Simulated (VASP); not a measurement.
# Sc (P6_3/mmc) in VASP: further runs

The runs below take Sc through single point, relaxation of cell and atoms, with PBE.

All numbers are computed with VASP 6.6.1; they aren't measurements. Logs are shortened: lines on timing, memory, paths and dates and some standing lists are left out, and cuts for length are marked.

## (1) The cell of the first run

The structure is hexagonal, space group P6_3/mmc (No. 194). Conventional cell: a = 3.319 Å, b = 3.319 Å, c = 5.162 Å, α = 90.00°, β = 90.00°, γ = 120.00°. Within 4.2 Å of Sc (site symmetry -6m2) lie 12 Sc at 3.21 to 3.32 Å.

## (2) Single point, PBE

Contents of INCAR:

```
SYSTEM = Sc
PREC = Accurate
ENCUT = 520
EDIFF = 1E-6
ISMEAR = 0
SIGMA = 0.1
LREAL = .False.
LASPH = .True.
NELM = 60
ALGO = Normal
ISIF = 2
LWAVE = .False.
LCHARG = .False.
GGA = PE
NBANDS = 18
```

Contents of KPOINTS:

```
Automatic mesh
0
Gamma
  15 15 8
  0 0 0
```

Contents of POSCAR:

```
Sc
1.0
    3.3193171404      0.0000000029      0.0000000000
   -1.6596585727      2.8746129654      0.0000000000
    0.0000000000      0.0000000000      5.1618561825
Sc
2
Direct
    0.3333333333      0.6666666667      0.2500000000
    0.6666666667      0.3333333333      0.7500000000
```

Potentials or basis: VASP PAW PBE potentials, release 64 (Sc_sv).

Started as:

```
$ cat potpaw_PBE.64/Sc_sv/POTCAR > POTCAR
$ mpirun -np 1 vasp_std > vasp.out
```

OUTCAR:

```text
SYSTEM = Sc
   PREC = Accurate
   ENCUT = 520
   EDIFF = 1E-6
   ISMEAR = 0
   LREAL = .False.
   LASPH = .True.
   NELM = 60
   ISIF = 2
   GGA = PE

 ion  position               nearest neighbor table
   1  0.333  0.667  0.250-   2 3.21   2 3.21   2 3.21   2 3.21   2 3.21   2 3.21
   2  0.667  0.333  0.750-   1 3.21   1 3.21   1 3.21   1 3.21   1 3.21   1 3.21

  LATTYP: Found a hexagonal cell.
 ALAT       =     3.3193171404
 C/A-ratio  =     1.5550958116

  Lattice vectors:

 A1 = (   3.3193171404,   0.0000000029,   0.0000000000)
 A2 = (  -1.6596585727,   2.8746129654,   0.0000000000)
 A3 = (   0.0000000000,   0.0000000000,   5.1618561825)

Analysis of symmetry for initial positions (statically):
=====================================================================
 Subroutine PRICEL returns:
 Original cell was already a primitive cell.

 Routine SETGRP: Setting up the symmetry group for a
 hexagonal supercell.

 Subroutine GETGRP returns: Found 24 space group operations
 (whereof 12 operations were pure point group operations)
 out of a pool of 24 trial point group operations.

The static configuration has the point symmetry D_3d.
 The point group associated with its full space group is D_6h.

Analysis of symmetry for dynamics (positions and initial velocities):
=====================================================================
 Subroutine PRICEL returns:
 Original cell was already a primitive cell.

 Routine SETGRP: Setting up the symmetry group for a
 hexagonal supercell.

 Subroutine GETGRP returns: Found 24 space group operations
 (whereof 12 operations were pure point group operations)
 out of a pool of 24 trial point group operations.

The dynamic configuration has the point symmetry D_3d.
 The point group associated with its full space group is D_6h.

 Subroutine INISYM returns: Found 24 space group operations
 (whereof 12 operations are pure point group operations),
 and found     1 'primitive' translations

----------------------------------------------------------------------------------------

                                     Primitive cell

  volume of cell :      49.2532

  direct lattice vectors                    reciprocal lattice vectors
     3.319317140  0.000000003  0.000000000     0.301266784  0.173936459  0.000000000
    -1.659658573  2.874612965  0.000000000    -0.000000000  0.347872918  0.000000000
     0.000000000  0.000000000  5.161856183     0.000000000  0.000000000  0.193728760

  length of vectors
     3.319317140  3.319317140  5.161856183     0.347872918  0.347872918  0.193728760

  position of ions in fractional coordinates (direct lattice)
     0.333333333  0.666666667  0.250000000
     0.666666667  0.333333333  0.750000000

  ion indices of the primitive-cell ions
   primitive index   ion index
                 1           1
                 2           2

----------------------------------------------------------------------------------------

 KPOINTS: Automatic mesh

Automatic generation of k-mesh.
 Grid dimensions read from file:
 generate k-points for:   15   15    8

 Generating k-lattice:

  Cartesian coordinates                     Fractional coordinates (reciprocal lattice)
     0.020084452  0.011595764  0.000000000     0.066666667 -0.000000000  0.000000000
    -0.000000000  0.023191528  0.000000000    -0.000000000  0.066666667  0.000000000
     0.000000000  0.000000000  0.024216095     0.000000000  0.000000000  0.125000000

  Length of vectors
     0.023191528  0.023191528  0.024216095

  Shift w.r.t. Gamma in fractional coordinates (k-lattice)
     0.000000000  0.000000000  0.000000000

 Subroutine IBZKPT returns following result:
 ===========================================

 Found    135 irreducible k-points:

 Following reciprocal coordinates:
            Coordinates               Weight
  0.000000  0.000000  0.000000      1.000000
  0.066667  0.000000  0.000000      6.000000
  0.133333  0.000000  0.000000      6.000000
  0.200000  0.000000  0.000000      6.000000
  0.266667  0.000000  0.000000      6.000000
  0.333333  0.000000  0.000000      6.000000
[... 16 lines left out ...]
  0.333333  0.200000  0.000000     12.000000
  0.400000  0.200000  0.000000      6.000000
 [... further k-points ...]
   k-points           NKPTS =    135   k-points in BZ     NKDIM =    135   number of bands    NBANDS=     18
   number of dos      NEDOS =    301   number of ions     NIONS =      2
   total plane-waves  NPLWV =  31360
   dimension x,y,z NGX =    28 NGY =   28 NGZ =   40
   dimension x,y,z NGXF=    56 NGYF=   56 NGZF=   80
   ions per type =               2
   NGX,Y,Z   is equivalent  to a cutoff of  14.02, 14.02, 12.88 a.u.
   NGXF,Y,Z  is equivalent  to a cutoff of  28.05, 28.05, 25.77 a.u.
 SYSTEM =  Sc
   PREC   = accura    normal or accurate (medium, high low for compatibility)
   ISTART =      0    job   : 0-new  1-cont  2-samecut
   ICHARG =      2    charge: 1-file 2-atom 10-const
   ISPIN  =      1    spin polarized calculation?
   LNONCOLLINEAR =      F non collinear calculations
   LSORBIT =      F    spin-orbit coupling
   LASPH  =      T    aspherical Exc in radial PAW
   ENCUT  =  520.0 eV  38.22 Ry    6.18 a.u.   6.17  6.17  9.60*2*pi/ulx,y,z
   NELM   =     60;   NELMIN=  2; NELMDL= -5     # of ELM steps
   EDIFF  = 0.1E-05   stopping-criterion for ELM
   LREAL  =      F    real-space projection
   EDIFFG = 0.1E-04   stopping-criterion for IOM
   NSW    =      0    number of steps for IOM
   IBRION =     -1    ionic relax: 0-MD 1-quasi-New 2-CG
   NFREE  =      0    steps in history (QN), initial steepest desc. (CG)
   ISIF   =      2    stress and relaxation
   ISYM   =      2    0-nonsym 1-usesym 2-fastsym
   POTIM  = 0.5000    time-step for ionic-motion
   TEBEG  =    0.0;   TEEND  =   0.0 temperature during run
   PSTRESS=    0.0 pullay stress
   NELECT =      22.0000    total number of electrons
   NUPDOWN=      -1.0000    fix difference up-down
   EMIN   =  10.00;   EMAX   =-10.00  energy-range for DOS
   EFERMI =   0.00;   METHOD = LEGACY
   ISMEAR =     0;   SIGMA  =   0.10  broadening in eV -4-tet -1-fermi 0-gaus
   EFERMI_NEDOS =   21; number of points for ismear=-14 and -15
   IALGO  =     38    algorithm
   IMIX   =      4    mixing-type and parameters
     AMIX     =   0.40;   BMIX     =  1.00
     AMIX_MAG =   1.60;   BMIX_MAG =  1.00
  volume/ion in A,a.u.               =      24.63       166.19
  Fermi-wavevector in a.u.,A,eV,Ry     =   1.251424  2.364848 21.307558  1.566061
  Thomas-Fermi vector in A             =   2.385372
   LORBIT       =      0    0 simple, 1 ext, 2 COOP (PROOUT), +10 PAW based schemes
   GGA     = PE    functional components
   LHFCALC =     F    Hartree Fock is set to
   AEXX    =    0.0000 exact exchange contribution
   IVDW    =     0    specifies the selected vdW correction
   LEPSILON=     F    determine dielectric tensor
   LRPA    =     F    only Hartree local field effects (RPA)
 non-spin polarized calculation
 Gauss-broadening in eV      SIGMA  =   0.10
  energy-cutoff  :      520.00
  volume of cell :       49.25
 maximum number of plane-waves:      1345
 NGX is ok and might be reduce to    28

 number of electron      21.9999995 magnetization

 Free energy of the ion-electron system (eV)
  ---------------------------------------------------
  ext. energy  EPLUGINS =         0.00000000
  ---------------------------------------------------
  free energy    TOTEN  =       -12.50820288 eV

  energy without entropy =      -12.48742094  energy(sigma->0) =      -12.49781191

 E-fermi :   3.6842     XC(G=0):  -9.8804

 val. band max:        3.6836992543   @ k =   0.4000   0.2000   0.3750
 cond. band min:       3.6856195002   @ k =   0.4000   0.0000   0.2500
 fundamental gap:      0.0019202459
 Fermi energy:         3.6842307458

 k-point     1 :       0.0000    0.0000    0.0000
  band No.  band energies     occupation
      1     -45.7311      2.00000
      2     -45.6594      2.00000
      3     -24.5616      2.00000
      4     -24.2200      2.00000
      5     -24.2200      2.00000
      6     -24.1527      2.00000
[... 10 lines left out ...]
     17       5.9899      0.00000
     18       5.9899      0.00000

 k-point     2 :       0.0667    0.0000    0.0000
  band No.  band energies     occupation
      1     -45.7290      2.00000
      2     -45.6587      2.00000
      3     -24.5558      2.00000
      4     -24.2310      2.00000
      5     -24.2239      2.00000
      6     -24.1643      2.00000
[... 10 lines left out ...]
     17       5.9106      0.00000
     18       5.9295      0.00000

 k-point     3 :       0.1333    0.0000    0.0000
  band No.  band energies     occupation
      1     -45.7231      2.00000
      2     -45.6569      2.00000
      3     -24.5388      2.00000
      4     -24.2622      2.00000
      5     -24.2346      2.00000
      6     -24.1968      2.00000
[... 10 lines left out ...]
     17       5.8983      0.00000
     18       5.9707      0.00000

 k-point     4 :       0.2000    0.0000    0.0000
  band No.  band energies     occupation
      1     -45.7140      2.00000
      2     -45.6544      2.00000
      3     -24.5123      2.00000
      4     -24.3087      2.00000
      5     -24.2499      2.00000
      6     -24.2436      2.00000
[... 375 lines left out ...]
      4     -24.3963      2.00000
      5     -24.3868      2.00000
      6     -24.3042      2.00000
[... 10 lines left out ...]
     17       7.3085      0.00000
     18       7.6977      0.00000

 k-point    23 :       0.3333    0.2000    0.0000
  band No.  band energies     occupation
      1     -45.6715      2.00000
      2     -45.6523      2.00000
      3     -24.4461      2.00000
      4     -24.3852      2.00000
      5     -24.3641      2.00000
      6     -24.3313      2.00000
[... 10 lines left out ...]
     17       7.4740      0.00000
     18       7.5848      0.00000

 k-point    24 :       0.4000    0.2000    0.0000
  band No.  band energies     occupation
      1     -45.6680      2.00000
      2     -45.6535      2.00000
      3     -24.4547      2.00000
      4     -24.3801      2.00000
      5     -24.3485      2.00000
      6     -24.3456      2.00000
[... 10 lines left out ...]
     17       7.4617      0.00000
     18       7.5837      0.00000

 [... further k-points ...]

------------------------ aborting loop because EDIFF is reached ----------------------------------------

  FORCE on cell =-STRESS in cart. coord.  units (eV):
  Direction    XX          YY          ZZ          XY          YZ          ZX
  --------------------------------------------------------------------------------------
  -------------------------------------------------------------------------------------
  Total        0.0102233      0.0102233      0.0135298      0.0000000      0.0000000      0.0000000
  in kB        0.3325571      0.3325571      0.4401179      0.0000000      0.0000000      0.0000000
  external PRESSURE =       0.3684107 kB  Pullay stress =       0.0000000 kB

 VOLUME and BASIS-vectors are now :
 -----------------------------------------------------------------------------
  energy-cutoff  :      520.00
  volume of cell :       49.25
      direct lattice vectors                 reciprocal lattice vectors
     3.319317140  0.000000003  0.000000000     0.301266784  0.173936459  0.000000000
    -1.659658573  2.874612965  0.000000000    -0.000000000  0.347872918  0.000000000
     0.000000000  0.000000000  5.161856183     0.000000000  0.000000000  0.193728760

 POSITION                                       TOTAL-FORCE (eV/Angst)
 -----------------------------------------------------------------------------------
     -0.00000      1.91641      1.29046         0.000000      0.000000      0.000000
      1.65966      0.95820      3.87139        -0.000000     -0.000000      0.000000
 -----------------------------------------------------------------------------------
    total drift:                               -0.000000      0.000000     -0.000000

  FREE ENERGIE OF THE ION-ELECTRON SYSTEM (eV)
  ---------------------------------------------------
  free  energy   TOTEN  =       -12.5082028818 eV

  energy  without entropy=      -12.4874209408  energy(sigma->0) =      -12.49781191
```

It took 3.1 min on 1 thread of Intel Xeon 8259CL, shared host; peak memory 0.25 GiB.

What came out:

| Item | Value |
| --- | --- |
| Free energy | -12.5082 eV |
| Pressure | 0.0 GPa |
| Band gap on the k mesh | zero (bands 11 and 12 overlap by 1.49 eV) |

Levels at points of the mesh, in eV from the Fermi level:
```tsv
k point	band 9	band 10	band 11	band 12	band 13	band 14
(0.00, 0.00, 0.00)	-5.13	-1.63	0.63	1.59	1.59	1.86
(0.00, 0.00, 0.50)	-3.58	-3.58	0.98	0.98	1.50	1.50
```

## (3) Single point, PBE

This run uses another cell than the first one, of 24.82 Å³/atom.

Contents of INCAR:

```
ALGO = Normal ; EDIFF = 1E-6
ENCUT = 520 ; GGA = PE
ISIF = 2 ; ISMEAR = -1
LASPH = True ; LCHARG = False
LREAL = False ; LWAVE = False
NBANDS = 18 ; NELM = 60
PREC = Accurate ; SIGMA = 0.15
```

Contents of KPOINTS:

```
k-points
0
Gamma
  15 15 8
```

Contents of POSCAR:

```
Sc
1.0
    3.3172074414      0.0000000029      0.0000000000
   -1.6586037232      2.8727859124      0.0000000000
    0.0000000000      0.0000000000      5.2092228858
Sc
2
Direct
    0.3333333333      0.6666666667      0.2500000000
    0.6666666667      0.3333333333      0.7500000000
```

Potentials or basis: VASP PAW PBE potentials, release 64 (Sc_sv).

Started as:

```
$ cat potpaw_PBE.64/Sc_sv/POTCAR > POTCAR
$ mpirun -np 1 vasp_std > vasp.out
```

Wall time 3.2 min (1 thread of Intel Xeon 8259CL, shared host); peak memory 0.25 GiB.

Results (log left out):

```
Free energy            : -12.6390 eV
Pressure               : 0.0 GPa
Band gap on the k mesh : zero (bands 11 and 12 overlap by 1.43 eV)
```

Levels at points of the mesh, in eV from the Fermi level:
```tsv
k point	band 8	band 9	band 10	band 11	band 12	band 13	band 14	band 15
(0.00, 0.00, 0.00)	-27.84	-5.13	-1.64	0.53	1.59	1.59	1.79	2.02
(0.00, 0.00, 0.50)	-27.89	-3.60	-3.60	0.94	0.94	1.51	1.51	1.51
```

## (4) Relaxation of cell and atoms, PBE

Contents of INCAR:

```
ALGO = Fast
EDIFF = 1E-7
EDIFFG = -0.001
ENCUT = 600
GGA = PE
IBRION = 2
ISIF = 3
ISMEAR = -1
LASPH = T
LCHARG = F
LREAL = F
LWAVE = F
NELM = 100
NSW = 80
PREC = Accurate
SIGMA = 0.15
```

KPOINTS is that of step 3.

Contents of POSCAR:

```
Sc
1.0
    3.3193171404      0.0000000029      0.0000000000
   -1.6596585727      2.8746129654      0.0000000000
    0.0000000000      0.0000000000      5.1618561825
Sc
2
Direct
    0.3333333333      0.6666666667      0.2500000000
    0.6666666667      0.3333333333      0.7500000000
```

Started as:

```
$ cat potpaw_PBE.64/Sc_sv/POTCAR > POTCAR
$ mpirun -np 1 vasp_std > vasp.out
```

Wall time 19 min (1 thread of Intel Xeon 8259CL, shared host); peak memory 0.27 GiB.

Results (log left out):

```
Free energy                           : -12.6394 eV
Relaxed volume                        : 24.86 Å³/atom
Relaxed cell                          : a = 3.319 Å, b = 3.319 Å, c = 5.212 Å, α = 90.00°, β = 90.00°, γ = 120.00°
Space group after relaxing (to 0.1 Å) : P6_3/mmc (No. 194)
Energy gained by relaxing             : 0.7 meV/atom
Ionic steps                           : 9
Pressure after relaxing               : 0.0 GPa
Band gap on the k mesh                : zero (bands 11 and 12 overlap by 1.43 eV)
```

Step by step:
```csv
step,energy change (eV),largest force (eV/Å),pressure (GPa),volume (Å³)
1,0.0000,0.0000,0.48,49.25
2,-0.0012,0.0000,-0.08,49.78
3,-0.0012,0.0000,-0.11,49.81
4,-0.0014,0.0000,-0.04,49.75
5,-0.0014,0.0000,-0.02,49.72
6,-0.0014,0.0000,0.00,49.72
7,-0.0014,0.0000,-0.02,49.72
8,-0.0014,0.0000,0.01,49.70
9,-0.0014,0.0000,0.00,49.71
```

Final structure:
```
Sc
1.0
     3.31869    0.00000    0.00000
    -1.65935    2.87407    0.00000
     0.00000    0.00000    5.21181
Sc
2
Direct
  0.33333 0.66667 0.25000
  0.66667 0.33333 0.75000
```

Levels at points of the mesh, in eV from the Fermi level:
| k point | band 9 | band 10 | band 11 | band 12 | band 13 | band 14 |
| --- | --- | --- | --- | --- | --- | --- |
| (0.00, 0.00, 0.00) | -5.12 | -1.64 | 0.52 | 1.59 | 1.59 | 1.79 |
| (0.00, 0.00, 0.50) | -3.60 | -3.60 | 0.93 | 0.93 | 1.51 | 1.51 |

## (5) Relaxation of cell and atoms, PBE

This run uses another cell than the first one, of 25.01 Å³/atom.

Contents of INCAR:

```
SYSTEM = Sc
PREC = Accurate
ENCUT = 600
EDIFF = 1E-6
ISMEAR = 0
SIGMA = 0.1
LREAL = .False.
LASPH = .True.
NELM = 80
ALGO = Fast
ISIF = 3
LWAVE = .False.
LCHARG = .False.
GGA = PE
IBRION = 2
NSW = 100
EDIFFG = -0.002
```

Contents of KPOINTS:

```
regular mesh
0
Gamma
  15 15 8
  0 0 0
```

Contents of POSCAR:

```
Sc
1.0
    3.2912249500      0.0000000000      0.0000000000
   -1.6456124800      2.8502844200      0.0000000000
    0.0000000000      0.0000000000      5.3325723900
Sc
2
Direct
    0.3333333300      0.6666666700      0.2500000000
    0.6666666700      0.3333333300      0.7500000000
```

Started as:

```
$ cat potpaw_PBE.64/Sc_sv/POTCAR > POTCAR
$ mpirun -np 1 vasp_std > vasp.out
```

It took 15 min on 1 thread of Intel Xeon 8259CL, shared host; peak memory 0.28 GiB.

The run converged. Its results:

* Free energy: -12.5086 eV
* Relaxed volume: 24.67 Å³/atom
* Relaxed cell: a = 3.321 Å, b = 3.321 Å, c = 5.166 Å, α = 90.00°, β = 90.00°, γ = 120.00°
* Space group after relaxing (to 0.1 Å): P6_3/mmc (No. 194)
* Energy gained by relaxing: 6.8 meV/atom
* Ionic steps: 6
* Pressure after relaxing: 0.0 GPa
* Band gap on the k mesh: zero (bands 11 and 12 overlap by 1.48 eV)

The path:
| step | energy change (eV) | largest force (eV/Å) | pressure (GPa) | volume (Å³) |
| --- | --- | --- | --- | --- |
| 1 | 0.0000 | 0.0000 | -0.61 | 50.02 |
| 2 | -0.0108 | 0.0000 | 0.05 | 49.33 |
| 3 | -0.0127 | 0.0000 | 0.47 | 48.95 |
| 4 | -0.0127 | 0.0000 | 0.49 | 48.91 |
| 5 | -0.0136 | 0.0000 | -0.08 | 49.41 |
| 6 | -0.0137 | 0.0000 | 0.00 | 49.34 |

Final structure:
```
CELL_PARAMETERS angstrom
3.32087 0.00000 0.00000
-1.66044 2.87596 0.00000
0.00000 0.00000 5.16580
ATOMIC_POSITIONS crystal
Sc 0.33333 0.66667 0.25000
Sc 0.66667 0.33333 0.75000
```

Levels at points of the mesh, in eV from the Fermi level:
| k point | band 7 | band 8 | band 9 | band 10 | band 11 | band 12 | band 13 | band 14 | band 15 |
| --- | --- | --- | --- | --- | --- | --- | --- | --- | --- |
| (0.00, 0.00, 0.00) | -27.84 | -27.81 | -5.13 | -1.63 | 0.62 | 1.59 | 1.59 | 1.86 | 2.04 |
| (0.00, 0.00, 0.50) | -27.88 | -27.88 | -3.58 | -3.58 | 0.98 | 0.98 | 1.50 | 1.50 | 1.50 |

## (6) Summary

| task | cell | cutoff (eV) | smearing | gap on the mesh (eV) | pressure (GPa) | relaxed volume (Å³/atom) |
| --- | --- | --- | --- | --- | --- | --- |
| single point | a = 3.319, b = 3.319, c = 5.162 Å, angles 90.0, 90.0, 120.0°, 2 atoms | 520 | gaussian 0.1 eV | none | 0.0 | - |
| single point | a = 3.317, b = 3.317, c = 5.209 Å, angles 90.0, 90.0, 120.0°, 2 atoms | 520 | fermi-dirac 0.15 eV | none | 0.0 | - |
| relaxation of cell and atoms | relaxed from a = 3.319, b = 3.319, c = 5.162 Å, angles 90.0, 90.0, 120.0°, 2 atoms | 600 | fermi-dirac 0.15 eV | none | 0.0 | 24.86 |
| relaxation of cell and atoms | relaxed from a = 3.291, b = 3.291, c = 5.333 Å, angles 90.0, 90.0, 120.0°, 2 atoms | 600 | gaussian 0.1 eV | none | 0.0 | 24.67 |

Alike in all rows: level PBE; potentials or basis VASP PAW PBE potentials, release 64 (Sc_sv); no spin polarisation; k mesh 15 × 15 × 8.

Absolute energies hang on the potentials; compare differences alone.
